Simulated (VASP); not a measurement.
# Al3O2 (P-3m1) in VASP: further runs

Al3O2 is run at these levels: PBE; tasks: single point.

All numbers are computed with VASP 6.6.1; they aren't measurements. Logs are shortened: lines on timing, memory, paths and dates and some standing lists are left out, and cuts for length are marked.

## Step 1: The cell of the first run

It takes space group P-3m1 (No. 164, trigonal). Conventional cell: a = 2.928 Å, b = 2.928 Å, c = 9.063 Å, α = 90.00°, β = 90.00°, γ = 120.00°. Al (site symmetry 3m) has 3 O at 1.83 Å within 2.4 Å. Al (site symmetry -3m) has 12 Al at 2.89 to 2.93 Å and 6 O at 3.48 Å within 3.8 Å. Within 2.4 Å of O (site symmetry 3m) lie 3 Al at 1.83 Å.

The cell was generated, and may not be a known phase.

## Step 2: Single point, PBE

The input, INCAR:

```
  ALGO = Normal
  EDIFF = 1E-6
  ENCUT = 520
  GGA = PE
  ISIF = 2
  ISMEAR = 0
  LASPH = T
  LCHARG = T
  LELF = T
  LREAL = F
  LVHAR = T
  LWAVE = F
  NBANDS = 18
  NELM = 60
  PREC = Accurate
  SIGMA = 0.1
```

The input, KPOINTS:

```
k-points
0
Gamma
  6 6 4
```

The input, POSCAR:

```
Al3O2
1.0
    2.9284774506      0.0000000021      0.0000000000
   -1.4642387271      2.5361358656      0.0000000000
    0.0000000000      0.0000000000      9.0630511605
Al O
3 2
Direct
    0.3333333333      0.6666666667      0.2414693872
    0.0000000000      0.0000000000      0.5000000000
    0.6666666667      0.3333333333      0.7585306128
    0.6666666667      0.3333333333      0.1650059411
    0.3333333333      0.6666666667      0.8349940589
```

Potentials or basis: VASP PAW PBE potentials, release 64 (Al, O).

Started as:

```console
$ cat potpaw_PBE.64/Al/POTCAR potpaw_PBE.64/O/POTCAR > POTCAR
$ mpirun -np 1 vasp_std > vasp.out
```

OUTCAR:

```text
EDIFF = 1E-6
   ENCUT = 520
   GGA = PE
   ISIF = 2
   ISMEAR = 0
   LASPH = T
   LREAL = F
   NELM = 60
   PREC = Accurate

 ion  position               nearest neighbor table
   1  0.333  0.667  0.241-   4 1.83   4 1.83   4 1.83   2 2.89   2 2.89   2 2.89
   2  0.000  0.000  0.500-   1 2.89   3 2.89   3 2.89   1 2.89   3 2.89   1 2.89
   3  0.667  0.333  0.759-   5 1.83   5 1.83   5 1.83   2 2.89   2 2.89   2 2.89
   4  0.667  0.333  0.165-   1 1.83   1 1.83   1 1.83
   5  0.333  0.667  0.835-   3 1.83   3 1.83   3 1.83

  LATTYP: Found a hexagonal cell.
 ALAT       =     2.9284774506
 C/A-ratio  =     3.0947997085

  Lattice vectors:

 A1 = (   2.9284774506,   0.0000000021,   0.0000000000)
 A2 = (  -1.4642387271,   2.5361358656,   0.0000000000)
 A3 = (   0.0000000000,   0.0000000000,   9.0630511605)

Analysis of symmetry for initial positions (statically):
=====================================================================
 Subroutine PRICEL returns:
 Original cell was already a primitive cell.

 Routine SETGRP: Setting up the symmetry group for a
 hexagonal supercell.

 Subroutine GETGRP returns: Found 12 space group operations
 (whereof 12 operations were pure point group operations)
 out of a pool of 24 trial point group operations.

The static configuration has the point symmetry D_3d.

Analysis of symmetry for dynamics (positions and initial velocities):
=====================================================================
 Subroutine PRICEL returns:
 Original cell was already a primitive cell.

 Routine SETGRP: Setting up the symmetry group for a
 hexagonal supercell.

 Subroutine GETGRP returns: Found 12 space group operations
 (whereof 12 operations were pure point group operations)
 out of a pool of 24 trial point group operations.

The dynamic configuration has the point symmetry D_3d.

 Subroutine INISYM returns: Found 12 space group operations
 (whereof 12 operations are pure point group operations),
 and found     1 'primitive' translations

----------------------------------------------------------------------------------------

                                     Primitive cell

  volume of cell :      67.3114

  direct lattice vectors                    reciprocal lattice vectors
     2.928477451  0.000000002  0.000000000     0.341474372  0.197150321  0.000000000
    -1.464238727  2.536135866  0.000000000    -0.000000000  0.394300642  0.000000000
     0.000000000  0.000000000  9.063051161     0.000000000  0.000000000  0.110338117

  length of vectors
     2.928477451  2.928477451  9.063051161     0.394300642  0.394300642  0.110338117

  position of ions in fractional coordinates (direct lattice)
     0.333333333  0.666666667  0.241469387
     0.000000000  0.000000000  0.500000000
     0.666666667  0.333333333  0.758530613
     0.666666667  0.333333333  0.165005941
     0.333333333  0.666666667  0.834994059

  ion indices of the primitive-cell ions
   primitive index   ion index
                 1           1
                 2           2
                 3           3
                 4           4
                 5           5

----------------------------------------------------------------------------------------

 KPOINTS: k-points

Automatic generation of k-mesh.
 Grid dimensions read from file:
 generate k-points for:    6    6    4

 Generating k-lattice:

  Cartesian coordinates                     Fractional coordinates (reciprocal lattice)
     0.056912395  0.032858387  0.000000000     0.166666667  0.000000000  0.000000000
    -0.000000000  0.065716774  0.000000000    -0.000000000  0.166666667  0.000000000
     0.000000000  0.000000000  0.027584529     0.000000000  0.000000000  0.250000000

  Length of vectors
     0.065716774  0.065716774  0.027584529

  Shift w.r.t. Gamma in fractional coordinates (k-lattice)
     0.000000000  0.000000000  0.000000000

 Subroutine IBZKPT returns following result:
 ===========================================

 Found     24 irreducible k-points:

 Following reciprocal coordinates:
            Coordinates               Weight
  0.000000  0.000000  0.000000      1.000000
  0.166667  0.000000  0.000000      6.000000
  0.333333  0.000000  0.000000      6.000000
  0.500000 -0.000000  0.000000      3.000000
  0.166667  0.166667  0.000000      6.000000
  0.333333  0.166667  0.000000     12.000000
[... 16 lines left out ...]
  0.333333  0.166667  0.500000     12.000000
  0.333333  0.333333  0.500000      2.000000
   k-points           NKPTS =     24   k-points in BZ     NKDIM =     24   number of bands    NBANDS=     18
   number of dos      NEDOS =    301   number of ions     NIONS =      5
   total plane-waves  NPLWV =  40320
   dimension x,y,z NGX =    24 NGY =   24 NGZ =   70
   dimension x,y,z NGXF=    48 NGYF=   48 NGZF=  140
   ions per type =               3   2
   NGX,Y,Z   is equivalent  to a cutoff of  13.62, 13.62, 12.84 a.u.
   NGXF,Y,Z  is equivalent  to a cutoff of  27.25, 27.25, 25.68 a.u.
 SYSTEM =  unknown system
   PREC   = accura    normal or accurate (medium, high low for compatibility)
   ISTART =      0    job   : 0-new  1-cont  2-samecut
   ICHARG =      2    charge: 1-file 2-atom 10-const
   ISPIN  =      1    spin polarized calculation?
   LNONCOLLINEAR =      F non collinear calculations
   LSORBIT =      F    spin-orbit coupling
   LASPH  =      T    aspherical Exc in radial PAW
   ENCUT  =  520.0 eV  38.22 Ry    6.18 a.u.   5.45  5.45 16.85*2*pi/ulx,y,z
   NELM   =     60;   NELMIN=  2; NELMDL= -5     # of ELM steps
   EDIFF  = 0.1E-05   stopping-criterion for ELM
   LREAL  =      F    real-space projection
   EDIFFG = 0.1E-04   stopping-criterion for IOM
   NSW    =      0    number of steps for IOM
   IBRION =     -1    ionic relax: 0-MD 1-quasi-New 2-CG
   NFREE  =      0    steps in history (QN), initial steepest desc. (CG)
   ISIF   =      2    stress and relaxation
   ISYM   =      2    0-nonsym 1-usesym 2-fastsym
   POTIM  = 0.5000    time-step for ionic-motion
   TEBEG  =    0.0;   TEEND  =   0.0 temperature during run
   PSTRESS=    0.0 pullay stress
   NELECT =      21.0000    total number of electrons
   NUPDOWN=      -1.0000    fix difference up-down
   EMIN   =  10.00;   EMAX   =-10.00  energy-range for DOS
   EFERMI =   0.00;   METHOD = LEGACY
   ISMEAR =     0;   SIGMA  =   0.10  broadening in eV -4-tet -1-fermi 0-gaus
   EFERMI_NEDOS =   21; number of points for ismear=-14 and -15
   IALGO  =     38    algorithm
   IMIX   =      4    mixing-type and parameters
     AMIX     =   0.40;   BMIX     =  1.00
     AMIX_MAG =   1.60;   BMIX_MAG =  1.00
  volume/ion in A,a.u.               =      13.46        90.85
  Fermi-wavevector in a.u.,A,eV,Ry     =   1.110329  2.098217 16.773675  1.232830
  Thomas-Fermi vector in A             =   2.246879
   LORBIT       =      0    0 simple, 1 ext, 2 COOP (PROOUT), +10 PAW based schemes
   GGA     = PE    functional components
   LHFCALC =     F    Hartree Fock is set to
   AEXX    =    0.0000 exact exchange contribution
   IVDW    =     0    specifies the selected vdW correction
   LEPSILON=     F    determine dielectric tensor
   LRPA    =     F    only Hartree local field effects (RPA)
 non-spin polarized calculation
 Gauss-broadening in eV      SIGMA  =   0.10
  energy-cutoff  :      520.00
  volume of cell :       67.31
 maximum number of plane-waves:      1858
 NGX is ok and might be reduce to    24
   NGX = 11   NGY = 11   NGZ = 33

 number of electron      20.9999997 magnetization

 Free energy of the ion-electron system (eV)
  ---------------------------------------------------
  ext. energy  EPLUGINS =         0.00000000
  ---------------------------------------------------
  free energy    TOTEN  =       -30.12385514 eV

  energy without entropy =      -30.11830688  energy(sigma->0) =      -30.12108101

 E-fermi :   6.8355     XC(G=0):  -9.8830

 val. band max:        6.8291546955   @ k =   0.0000   0.0000   0.0000
 cond. band min:       6.8818487270   @ k =   0.3333   0.0000   0.5000
 fundamental gap:      0.0526940315
 Fermi energy:         6.8354614720

 k-point     1 :       0.0000    0.0000    0.0000
  band No.  band energies     occupation
      1     -14.5187      2.00000
      2     -14.4324      2.00000
      3      -3.2233      2.00000
      4      -0.9202      2.00000
      5       0.7622      2.00000
      6       1.7430      2.00000
[... 10 lines left out ...]
     17      16.7706      0.00000
     18      16.9546      0.00000

 k-point     2 :       0.1667    0.0000    0.0000
  band No.  band energies     occupation
      1     -14.2970      2.00000
      2     -14.2191      2.00000
      3      -2.6683      2.00000
      4      -0.6750      2.00000
      5       0.6021      2.00000
      6       0.8545      2.00000
[... 10 lines left out ...]
     17      15.6989      0.00000
     18      16.3614      0.00000

 k-point     3 :       0.3333    0.0000    0.0000
  band No.  band energies     occupation
      1     -13.8062      2.00000
      2     -13.7539      2.00000
      3      -1.6714      2.00000
      4      -1.4016      2.00000
      5      -0.4328      2.00000
      6       0.9794      2.00000
[... 10 lines left out ...]
     17      14.5512      0.00000
     18      15.1255      0.00000

 k-point     4 :       0.5000   -0.0000    0.0000
  band No.  band energies     occupation
      1     -13.5268      2.00000
      2     -13.5015      2.00000
      3      -2.1431      2.00000
      4      -2.0602      2.00000
      5       1.0347      2.00000
      6       1.0935      2.00000
[... 10 lines left out ...]
     17      14.3385      0.00000
     18      15.2802      0.00000

 k-point     5 :       0.1667    0.1667    0.0000
  band No.  band energies     occupation
      1     -13.9375      2.00000
      2     -13.8766      2.00000
      3      -1.7393      2.00000
      4      -0.9476      2.00000
      5      -0.3271      2.00000
      6       0.7920      2.00000
[... 10 lines left out ...]
     17      14.1518      0.00000
     18      15.2529      0.00000

 k-point     6 :       0.3333    0.1667    0.0000
  band No.  band energies     occupation
      1     -13.5357      2.00000
      2     -13.5064      2.00000
      3      -1.7404      2.00000
      4      -1.6530      2.00000
      5       0.3185      2.00000
      6       0.3842      2.00000
[... 10 lines left out ...]
     17      14.5348      0.00000
     18      14.9286      0.00000

 k-point     7 :       0.3333    0.3333    0.0000
  band No.  band energies     occupation
      1     -13.3894      2.00000
      2     -13.3894      2.00000
      3      -1.0848      2.00000
      4      -0.9731      2.00000
      5      -0.9731      2.00000
      6      -0.9513      2.00000
[... 10 lines left out ...]
     17      14.2930      0.00000
     18      15.5802      0.00000

 k-point     8 :       0.0000    0.0000    0.2500
  band No.  band energies     occupation
      1     -14.5178      2.00000
      2     -14.4338      2.00000
      3      -3.1944      2.00000
      4      -1.0925      2.00000
      5       1.0874      2.00000
      6       1.7431      2.00000
[... 10 lines left out ...]
     17      16.9400      0.00000
     18      16.9400      0.00000
[... 229 lines left out ...]
     17      15.0207      0.00000
     18      16.2374      0.00000

 k-point    20 :       0.3333    0.0000    0.5000
  band No.  band energies     occupation
      1     -13.8051      2.00000
      2     -13.7548      2.00000
      3      -1.7048      2.00000
      4      -1.3852      2.00000
      5      -0.2291      2.00000
      6       0.5408      2.00000
[... 10 lines left out ...]
     17      14.5578      0.00000
     18      15.2671      0.00000

 k-point    21 :       0.5000   -0.0000    0.5000
  band No.  band energies     occupation
      1     -13.5266      2.00000
      2     -13.5017      2.00000
      3      -2.1214      2.00000
      4      -2.0874      2.00000
      5       1.0355      2.00000
      6       1.0935      2.00000
[... 10 lines left out ...]
     17      14.3673      0.00000
     18      15.1406      0.00000

 k-point    22 :       0.1667    0.1667    0.5000
  band No.  band energies     occupation
      1     -13.9362      2.00000
      2     -13.8780      2.00000
      3      -1.7481      2.00000
      4      -0.9041      2.00000
      5      -0.1534      2.00000
      6       0.2857      2.00000
[... 10 lines left out ...]
     17      14.7650      0.00000
     18      15.2920      0.00000

 k-point    23 :       0.3333    0.1667    0.5000
  band No.  band energies     occupation
      1     -13.5354      2.00000
      2     -13.5068      2.00000
      3      -1.7268      2.00000
      4      -1.6752      2.00000
      5       0.3118      2.00000
      6       0.3916      2.00000
[... 10 lines left out ...]
     17      14.5899      0.00000
     18      14.8595      0.00000

 k-point    24 :       0.3333    0.3333    0.5000
  band No.  band energies     occupation
      1     -13.3894      2.00000
      2     -13.3894      2.00000
      3      -1.0602      2.00000
      4      -0.9779      2.00000
      5      -0.9756      2.00000
      6      -0.9756      2.00000
[... 10 lines left out ...]
     17      14.1066      0.00000
     18      15.2238      0.00000

------------------------ aborting loop because EDIFF is reached ----------------------------------------

  FORCE on cell =-STRESS in cart. coord.  units (eV):
  Direction    XX          YY          ZZ          XY          YZ          ZX
  --------------------------------------------------------------------------------------
  -------------------------------------------------------------------------------------
  Total        0.1243158      0.1243158      0.0799952      0.0000000     -0.0000000     -0.0000000
  in kB        2.9590207      2.9590207      1.9040828      0.0000000     -0.0000000     -0.0000000
  external PRESSURE =       2.6073747 kB  Pullay stress =       0.0000000 kB

 VOLUME and BASIS-vectors are now :
 -----------------------------------------------------------------------------
  energy-cutoff  :      520.00
  volume of cell :       67.31
      direct lattice vectors                 reciprocal lattice vectors
     2.928477451  0.000000002  0.000000000     0.341474372  0.197150321  0.000000000
    -1.464238727  2.536135866  0.000000000    -0.000000000  0.394300642  0.000000000
     0.000000000  0.000000000  9.063051161     0.000000000  0.000000000  0.110338117

 POSITION                                       TOTAL-FORCE (eV/Angst)
 -----------------------------------------------------------------------------------
     -0.00000      1.69076      2.18845        -0.000000      0.000000      0.006465
      0.00000      0.00000      4.53153        -0.000000      0.000000      0.000000
      1.46424      0.84538      6.87460         0.000000     -0.000000     -0.006465
      1.46424      0.84538      1.49546        -0.000000     -0.000000      0.011845
     -0.00000      1.69076      7.56759         0.000000      0.000000     -0.011845
 -----------------------------------------------------------------------------------
    total drift:                                0.000000     -0.000000      0.000000

  FREE ENERGIE OF THE ION-ELECTRON SYSTEM (eV)
  ---------------------------------------------------
  free  energy   TOTEN  =       -30.1238551427 eV

  energy  without entropy=      -30.1183068791  energy(sigma->0) =      -30.12108101
```

Run time: 38 s. Hardware: 1 thread of Intel Xeon 8259CL, shared host; peak memory 0.19 GiB.

Results:

```
Free energy            : -30.1239 eV
Pressure               : 0.3 GPa
Largest force          : 0.012 eV/Å
Band gap on the k mesh : zero (an odd number of electrons rules out a gap without spin polarisation)
```

Forces on the atoms (eV/Å):
```
Al   0.000  0.000  0.006
Al   0.000  0.000  0.000
Al   0.000  0.000 -0.006
O    0.000  0.000  0.012
O    0.000  0.000 -0.012
```

Caveat: the k points lie up to 0.41 Å⁻¹ apart, too coarse for converged energies and pressures of a metal; an odd number of electrons without spin polarisation forces a metal; a magnetic or distorted state may lie lower.

## Step 3: Single point, PBE

This run uses another cell than the first one, of 17.33 Å³/atom.

The input, INCAR:

```
SYSTEM = Al3O2
PREC = Accurate
ENCUT = 520
EDIFF = 1E-6
ISMEAR = 0
SIGMA = 0.1
LREAL = .FALSE.
LASPH = .TRUE.
NELM = 60
ALGO = Normal
ISIF = 2
LWAVE = .FALSE.
LCHARG = .TRUE.
GGA = PE
LELF = .TRUE.
LVHAR = .TRUE.
NBANDS = 18
```

The input, KPOINTS:

```
regular mesh
0
G
  6 6 4
  0 0 0
```

The input, POSCAR:

```
Al3O2
1.0
    3.9950322900      0.0000000000      0.0000000000
   -1.9975161500      3.4597994500      0.0000000000
    0.0000000000      0.0000000000      6.2689452200
Al O
3 2
Direct
    0.3333333300      0.6666666700      0.1454421400
    0.0000000000      0.0000000000      0.5000000000
    0.6666666700      0.3333333300      0.8545578600
    0.6666666700      0.3333333300      0.2518665800
    0.3333333300      0.6666666700      0.7481334200
```

Potentials or basis: VASP PAW PBE potentials, release 64 (Al, O).

Started as:

```console
$ cat potpaw_PBE.64/Al/POTCAR potpaw_PBE.64/O/POTCAR > POTCAR
$ mpirun -np 1 vasp_std > vasp.out
```

It took 53 s on 1 thread of Intel Xeon 8259CL, shared host; peak memory 0.2 GiB.

Results (log left out):

```
Free energy            : -22.2953 eV
Pressure               : -11.7 GPa
Largest force          : 1.023 eV/Å
Band gap on the k mesh : zero (an odd number of electrons rules out a gap without spin polarisation)
```

Forces on the atoms (eV/Å):
```
Al   0.000  0.000  0.638
Al   0.000  0.000  0.000
Al   0.000  0.000 -0.638
O    0.000  0.000 -1.023
O    0.000  0.000  1.023
```

Stress tensor (GPa, compression positive):
```
-13.71   0.00   0.00
  0.00 -13.71   0.00
  0.00   0.00  -7.57
```

Levels at points of the mesh, in eV from the Fermi level:
```tsv
k point	band 8	band 9	band 10	band 11	band 12	band 13
(0.00, 0.00, 0.00)	-4.08	-3.75	-2.74	0.24	2.79	2.79
(0.50, 0.00, 0.00)	-4.30	-1.87	-1.86	-0.13	0.26	1.60
(0.00, 0.00, 0.50)	-4.16	-3.09	-2.87	1.16	1.23	2.56
(0.50, 0.00, 0.50)	-4.30	-2.65	-1.52	0.11	0.21	1.72
```

Caveat: the stress differs along the axes, from -14 to -8 GPa; an odd number of electrons without spin polarisation forces a metal; a magnetic or distorted state may lie lower.

(Part 1 of 2 ends here.)

The gap in the log of VASP goes by the Fermi energy; the results here count the filled bands.